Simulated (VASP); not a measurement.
# NiSO in VASP: a series of runs, part 2 of 2

VASP 6.6.1.

## (4) Single point, r2SCAN

Contents of POSCAR:

```
NiSO
1.0
    3.4144091255      0.0000000000      0.0000000000
   -1.7072045627      2.9569650416      0.0000000000
    0.0000000000      0.0000000000     29.0965856008
Ni O S
1 1 1
Direct
    0.3333333333      0.6666666667      0.3093960153
    0.6666666667      0.3333333333      0.3383774524
    0.6666666667      0.3333333333      0.2801704626
```

Contents of INCAR.step1:

```
SYSTEM = NiSO
ALGO     = Normal         ! electronic algorithm
DIPOL    = 0.5 0.5 0.309
EDIFF    = 1E-4           ! SCF threshold, eV
ENCUT    = 520            ! plane-wave cutoff, eV
GGA      = PE             ! functional
IDIPOL   = 3            
ISMEAR   = -1             ! smearing method
LASPH    = .True.         ! aspherical terms in the spheres
LCHARG   = .False.        ! write CHGCAR
LDIPOL   = .True.       
LREAL    = .False.        ! projectors in reciprocal space
LWAVE    = .True.         ! write WAVECAR
NBANDS   = 18             ! bands
NELM     = 100            ! most SCF steps
PREC     = Accurate       ! precision mode
SIGMA    = 0.02           ! smearing width, eV
```

Contents of INCAR.step2:

```
SYSTEM = NiSO
ALGO     = Normal         ! electronic algorithm
DIPOL    = 0.5 0.5 0.309
EDIFF    = 1E-6           ! SCF threshold, eV
ENCUT    = 520            ! plane-wave cutoff, eV
IDIPOL   = 3            
ISIF     = 2              ! what is computed and relaxed
ISMEAR   = -1             ! smearing method
ISTART   = 1            
LASPH    = .True.         ! aspherical terms in the spheres
LCHARG   = .False.        ! write CHGCAR
LDIPOL   = .True.       
LMIXTAU  = .True.       
LREAL    = .False.        ! projectors in reciprocal space
LWAVE    = .False.        ! write WAVECAR
METAGGA  = R2SCAN         ! meta-GGA
NBANDS   = 18             ! bands
NELM     = 100            ! most SCF steps
PREC     = Accurate       ! precision mode
SIGMA    = 0.02           ! smearing width, eV
```

Contents of KPOINTS:

```
k-points
0
Gamma
  12 12 1
  0 0 0
```

Potentials or basis: VASP PAW PBE potentials, release 64 (Ni, O, S).

Run with:

```console
$ cat potpaw_PBE.64/Ni/POTCAR potpaw_PBE.64/O/POTCAR potpaw_PBE.64/S/POTCAR > POTCAR
$ cp INCAR.step1 INCAR
$ mpirun -np 1 vasp_std > vasp.out
$ cp INCAR.step2 INCAR
$ mpirun -np 1 vasp_std > vasp.out
```

OUTCAR:

```text
SYSTEM = NiSO
   EDIFF = 1E-6
   ENCUT = 520
   ISIF = 2
   ISMEAR = -1
   ISTART = 1
   LASPH = .True.
   LREAL = .False.
   METAGGA = R2SCAN
   NELM = 100
   PREC = Accurate

 ion  position               nearest neighbor table
   1  0.333  0.667  0.309-   2 2.14   2 2.14   2 2.14   3 2.15   3 2.15   3 2.15
   2  0.667  0.333  0.338-   3 1.69   1 2.14   1 2.14   1 2.14
   3  0.667  0.333  0.280-   2 1.69   1 2.15   1 2.15   1 2.15

  LATTYP: Found a hexagonal cell.
 ALAT       =     3.4144091255
 C/A-ratio  =     8.5217044974

  Lattice vectors:

[... 587 lines left out ...]
  Direction    XX          YY          ZZ          XY          YZ          ZX
  --------------------------------------------------------------------------------------
  -------------------------------------------------------------------------------------
  Total        0.0608949      0.0608949     -0.0714390      0.0000000      0.0000000      0.0000000
  in kB        0.3321142      0.3321142     -0.3896208      0.0000000      0.0000000      0.0000000
  external PRESSURE =       0.0915359 kB  Pullay stress =       0.0000000 kB

 VOLUME and BASIS-vectors are now :
 -----------------------------------------------------------------------------
  energy-cutoff  :      520.00
  volume of cell :      293.77
      direct lattice vectors                 reciprocal lattice vectors
     3.414409126  0.000000000  0.000000000     0.292876443  0.169092293  0.000000000
    -1.707204563  2.956965042  0.000000000     0.000000000  0.338184587  0.000000000
     0.000000000  0.000000000 29.096585601     0.000000000  0.000000000  0.034368294

 POSITION                                       TOTAL-FORCE (eV/Angst)
 -----------------------------------------------------------------------------------
     -0.00000      1.97131      9.00237         0.000000     -0.000000      0.002269
      1.70720      0.98566      9.84563        -0.000000      0.000000     -0.021271
      1.70720      0.98566      8.15200        -0.000000      0.000000      0.019001
 -----------------------------------------------------------------------------------
    total drift:                               -0.000014      0.000008     -0.000292

  FREE ENERGIE OF THE ION-ELECTRON SYSTEM (eV)
  ---------------------------------------------------
  free  energy   TOTEN  =       -26.3775821644 eV

  energy  without entropy=      -26.3775702138  energy(sigma->0) =      -26.37757619

 vacuum level on the upper side and lower side of the slab         2.288         0.559
```

OUTCAR.step1:

```text
SYSTEM = NiSO
   EDIFF = 1E-4
   ENCUT = 520
   GGA = PE
   ISMEAR = -1
   LASPH = .True.
   LREAL = .False.
   NELM = 100
   PREC = Accurate

[... 620 lines left out ...]
      1.70720      0.98566      8.15200         0.000000     -0.000000     -0.354320
 -----------------------------------------------------------------------------------
    total drift:                                0.000001     -0.000001      0.001959

  FREE ENERGIE OF THE ION-ELECTRON SYSTEM (eV)
  ---------------------------------------------------
  free  energy   TOTEN  =       -14.9645402327 eV

  energy  without entropy=      -14.9645387392  energy(sigma->0) =      -14.96453949

 vacuum level on the upper side and lower side of the slab         1.971         0.306
```

OSZICAR.step1:

```text
N       E                     dE             d eps       ncg     rms          rms(c)
DAV:   1     0.178767327426E+03    0.17877E+03   -0.74877E+03   684   0.883E+02
DAV:   2     0.152930900405E+02   -0.16347E+03   -0.15362E+03   880   0.217E+02
DAV:   3    -0.163021539640E+02   -0.31595E+02   -0.30326E+02   948   0.101E+02
DAV:   4    -0.174673800246E+02   -0.11652E+01   -0.11611E+01   912   0.235E+01
DAV:   5    -0.174923188906E+02   -0.24939E-01   -0.24927E-01   938   0.348E+00    0.199E+01
DAV:   6    -0.218476756761E+02   -0.43554E+01   -0.59969E+01   804   0.121E+02    0.295E+01
DAV:   7    -0.158137456221E+02    0.60339E+01   -0.10505E+01   878   0.795E+01    0.123E+01
DAV:   8    -0.155499759541E+02    0.26377E+00   -0.12331E+01  1032   0.636E+01    0.818E+00
DAV:   9    -0.149832368192E+02    0.56674E+00   -0.39130E+00   922   0.243E+01    0.212E+00
DAV:  10    -0.149687178191E+02    0.14519E-01   -0.14538E-01   940   0.308E+00    0.975E-01
DAV:  11    -0.149655869102E+02    0.31309E-02   -0.28347E-02   938   0.117E+00    0.397E-01
DAV:  12    -0.149647797692E+02    0.80714E-03   -0.32772E-03   954   0.381E-01    0.126E-01
DAV:  13    -0.149645068587E+02    0.27291E-03   -0.66964E-04   960   0.279E-01    0.766E-02
DAV:  14    -0.149643376120E+02    0.16925E-03   -0.37960E-04   748   0.234E-01    0.418E-02
DAV:  15    -0.149644505939E+02   -0.11298E-03   -0.14256E-04   660   0.912E-02    0.290E-02
DAV:  16    -0.149645402327E+02   -0.89639E-04   -0.11752E-04   672   0.839E-02
   1 F= -.14964540E+02 E0= -.14964539E+02  d E =-.149344E-05
```

Wall time 9.1 min (1 thread of Intel Xeon Platinum 8488C (Sapphire Rapids), shared host); peak memory 0.51 GiB.

What came out:

- Free energy: -26.3776 eV
- Largest force: 0.021 eV/Å
- Band gap on the k mesh: 0.29 eV (least direct gap 0.77 eV)

Forces on the atoms (eV/Å):
```
Ni   0.000  0.000  0.002
O    0.000  0.000 -0.021
S    0.000  0.000  0.019
```

Caveat: the PAW data sets were made with another functional, which shifts forces and pressure a little. Spin polarisation is off, so any magnetic state and its effect on volume and gap are missing.

## (5) Single point, r2SCAN

POSCAR is that of step 4.

Contents of INCAR.step1:

```
PREC = Accurate
ENCUT = 520
ISMEAR = 0
SIGMA = 0.01
LREAL = False
LASPH = True
NELM = 60
LDIPOL = True
IDIPOL = 3
DIPOL = 0.5 0.5 0.309
NBANDS = 18
GGA = PE
ALGO = Normal
EDIFF = 1E-4
LWAVE = True
LCHARG = False
```

Contents of INCAR.step2:

```
PREC = Accurate
ENCUT = 520
EDIFF = 1E-6
ISMEAR = 0
SIGMA = 0.01
LREAL = False
LASPH = True
NELM = 60
ALGO = Normal
ISIF = 2
LWAVE = False
LCHARG = False
LDIPOL = True
IDIPOL = 3
DIPOL = 0.5 0.5 0.309
METAGGA = R2SCAN
LMIXTAU = True
NBANDS = 18
ISTART = 1
```

Contents of KPOINTS:

```
Automatic mesh
0
Gamma
  12 12 1
```

Potentials or basis: VASP PAW PBE potentials, release 64 (Ni, O, S).

Run with:

```console
$ cat potpaw_PBE.64/Ni/POTCAR potpaw_PBE.64/O/POTCAR potpaw_PBE.64/S/POTCAR > POTCAR
$ cp INCAR.step1 INCAR
$ mpirun -np 1 vasp_std > vasp.out
$ cp INCAR.step2 INCAR
$ mpirun -np 1 vasp_std > vasp.out
```

OUTCAR:

```text
PREC = Accurate
   ENCUT = 520
   EDIFF = 1E-6
   ISMEAR = 0
   LREAL = False
   LASPH = True
   NELM = 60
   ISIF = 2
   METAGGA = R2SCAN
   ISTART = 1

 ion  position               nearest neighbor table
   1  0.333  0.667  0.309-   2 2.14   2 2.14   2 2.14   3 2.15   3 2.15   3 2.15
   2  0.667  0.333  0.338-   3 1.69   1 2.14   1 2.14   1 2.14
   3  0.667  0.333  0.280-   2 1.69   1 2.15   1 2.15   1 2.15

  LATTYP: Found a hexagonal cell.
 ALAT       =     3.4144091255
 C/A-ratio  =     8.5217044974

  Lattice vectors:

 A1 = (   3.4144091255,   0.0000000000,   0.0000000000)
 A2 = (  -1.7072045627,   2.9569650416,   0.0000000000)
 A3 = (   0.0000000000,   0.0000000000,  29.0965856008)

Analysis of symmetry for initial positions (statically):
=====================================================================
 Subroutine PRICEL returns:
 Original cell was already a primitive cell.

 Routine SETGRP: Setting up the symmetry group for a
 hexagonal supercell.

 Subroutine GETGRP returns: Found  6 space group operations
 (whereof  6 operations were pure point group operations)
 out of a pool of 24 trial point group operations.

The static configuration has the point symmetry C_3v.

Analysis of symmetry for dynamics (positions and initial velocities):
=====================================================================
 Subroutine PRICEL returns:
 Original cell was already a primitive cell.

 Routine SETGRP: Setting up the symmetry group for a
 hexagonal supercell.

 Subroutine GETGRP returns: Found  6 space group operations
 (whereof  6 operations were pure point group operations)
 out of a pool of 24 trial point group operations.

The dynamic configuration has the point symmetry C_3v.

 Subroutine INISYM returns: Found  6 space group operations
 (whereof  6 operations are pure point group operations),
 and found     1 'primitive' translations
[... 113 lines left out ...]
  Fermi-wavevector in a.u.,A,eV,Ry     =   0.690051  1.304007  6.478690  0.476170
  Thomas-Fermi vector in A             =   1.771310
   LORBIT       =      0    0 simple, 1 ext, 2 COOP (PROOUT), +10 PAW based schemes
   METAGGA = R2SCAN    functional components
   LHFCALC =     F    Hartree Fock is set to
   AEXX    =    0.0000 exact exchange contribution
   IVDW    =     0    specifies the selected vdW correction
   LEPSILON=     F    determine dielectric tensor
   LRPA    =     F    only Hartree local field effects (RPA)
 non-spin polarized calculation
 Gauss-broadening in eV      SIGMA  =   0.01
  energy-cutoff  :      520.00
  volume of cell :      293.77
 maximum number of plane-waves:      7959
 NGX is ok and might be reduce to    28
   NGX = 13   NGY = 13   NGZ =109

 number of electron      22.0000002 magnetization

 dipolmoment           0.000000      0.000000      0.096710 electrons x Angstroem

 Free energy of the ion-electron system (eV)
  ---------------------------------------------------
  ext. energy  EPLUGINS =         0.00000000
  ---------------------------------------------------
  free energy    TOTEN  =       -26.37758099 eV

  energy without entropy =      -26.37758099  energy(sigma->0) =      -26.37758099

 E-fermi :  -3.0148     XC(G=0):  -1.8711

 val. band max:       -3.0712308424   @ k =   0.0000   0.0000   0.0000
 cond. band min:      -2.7852219728   @ k =   0.3333   0.3333   0.0000
 fundamental gap:      0.2860088696
 Fermi energy:        -3.0147512461

 k-point     1 :       0.0000    0.0000    0.0000
  band No.  band energies     occupation
      1     -25.9857      2.00000
      2     -17.8478      2.00000
      3     -10.4535      2.00000
      4     -10.0865      2.00000
      5     -10.0865      2.00000
      6      -6.7251      2.00000
[... 376 lines left out ...]
      5      -9.6456      2.00000
      6      -8.1923      2.00000
[... 10 lines left out ...]
     17       6.0284      0.00000
     18       6.2053      0.00000

------------------------ aborting loop because EDIFF is reached ----------------------------------------

 vacuum level on the upper side and lower side of the slab       (xc-potential included)         0.797        -0.908

  FORCE on cell =-STRESS in cart. coord.  units (eV):
  Direction    XX          YY          ZZ          XY          YZ          ZX
  --------------------------------------------------------------------------------------
  -------------------------------------------------------------------------------------
  Total        0.0607490      0.0607490     -0.0714150      0.0000000      0.0000000     -0.0000000
  in kB        0.3313185      0.3313185     -0.3894899      0.0000000      0.0000000     -0.0000000
  external PRESSURE =       0.0910491 kB  Pullay stress =       0.0000000 kB

 VOLUME and BASIS-vectors are now :
 -----------------------------------------------------------------------------
  energy-cutoff  :      520.00
  volume of cell :      293.77
      direct lattice vectors                 reciprocal lattice vectors
     3.414409126  0.000000000  0.000000000     0.292876443  0.169092293  0.000000000
    -1.707204563  2.956965042  0.000000000     0.000000000  0.338184587  0.000000000
     0.000000000  0.000000000 29.096585601     0.000000000  0.000000000  0.034368294

 POSITION                                       TOTAL-FORCE (eV/Angst)
 -----------------------------------------------------------------------------------
     -0.00000      1.97131      9.00237         0.000000      0.000000      0.002381
      1.70720      0.98566      9.84563        -0.000000      0.000000     -0.021296
      1.70720      0.98566      8.15200        -0.000000      0.000000      0.018914
 -----------------------------------------------------------------------------------
    total drift:                               -0.000014      0.000008     -0.000248

  FREE ENERGIE OF THE ION-ELECTRON SYSTEM (eV)
  ---------------------------------------------------
  free  energy   TOTEN  =       -26.3775809870 eV

  energy  without entropy=      -26.3775809870  energy(sigma->0) =      -26.37758099

 vacuum level on the upper side and lower side of the slab         2.287         0.559
```

OUTCAR.step1:

```text
PREC = Accurate
   ENCUT = 520
   ISMEAR = 0
   LREAL = False
   LASPH = True
   NELM = 60
   GGA = PE
   EDIFF = 1E-4

 ion  position               nearest neighbor table
[... 620 lines left out ...]
      1.70720      0.98566      8.15200         0.000000     -0.000000     -0.354302
 -----------------------------------------------------------------------------------
    total drift:                                0.000001     -0.000001      0.001948

  FREE ENERGIE OF THE ION-ELECTRON SYSTEM (eV)
  ---------------------------------------------------
  free  energy   TOTEN  =       -14.9645403658 eV

  energy  without entropy=      -14.9645403658  energy(sigma->0) =      -14.96454037

 vacuum level on the upper side and lower side of the slab         1.970         0.305
```

It took 9.8 min on 1 thread of Intel Xeon Platinum 8488C (Sapphire Rapids), shared host; peak memory 0.5 GiB.

What came out:

* Free energy: -26.3776 eV
* Largest force: 0.021 eV/Å
* Band gap on the k mesh: 0.29 eV (least direct gap 0.77 eV)

Forces on the atoms (eV/Å):
```
Ni   0.000  0.000  0.002
O    0.000  0.000 -0.021
S    0.000  0.000  0.019
```

Levels at points of the mesh, in eV from the valence-band top:
| k point | band 9 | band 10 | band 11 | band 12 | band 13 | band 14 |
| --- | --- | --- | --- | --- | --- | --- |
| (0.00, 0.00, 0.00) | -1.10 | -1.10 | 0.00 | 0.80 | 0.80 | 3.31 |
| (0.50, 0.00, 0.00) | -2.41 | -1.90 | -1.46 | 0.64 | 2.13 | 5.33 |

Caveat: the PAW data sets were made with another functional, which shifts forces and pressure a little. Spin polarisation is off, so any magnetic state and its effect on volume and gap are missing.

## (6) Summary

| level | potentials or basis | smearing | gap on the mesh (eV) | largest force (eV/Å) |
| --- | --- | --- | --- | --- |
| PBE | VASP PAW PBE potentials, release 64 (Ni, O, S) | fermi-dirac 0.02 eV | 0.41 | 0.39 |
| LDA | VASP PAW LDA potentials, release 64 (Ni, O, S) | gaussian 0.01 eV | 0.41 | 0.67 |
| r2SCAN | VASP PAW PBE potentials, release 64 (Ni, O, S) | fermi-dirac 0.02 eV | 0.29 | 0.02 |
| r2SCAN | VASP PAW PBE potentials, release 64 (Ni, O, S) | gaussian 0.01 eV | 0.29 | 0.02 |

Alike in all rows: task single point; no spin polarisation; cell as given; k mesh 12 × 12 × 1; cutoff (eV) 520.

Caveats: the PAW data sets were made with another functional, which shifts forces and pressure a little (at least some runs).

Absolute energies hang on the potentials; compare differences alone.
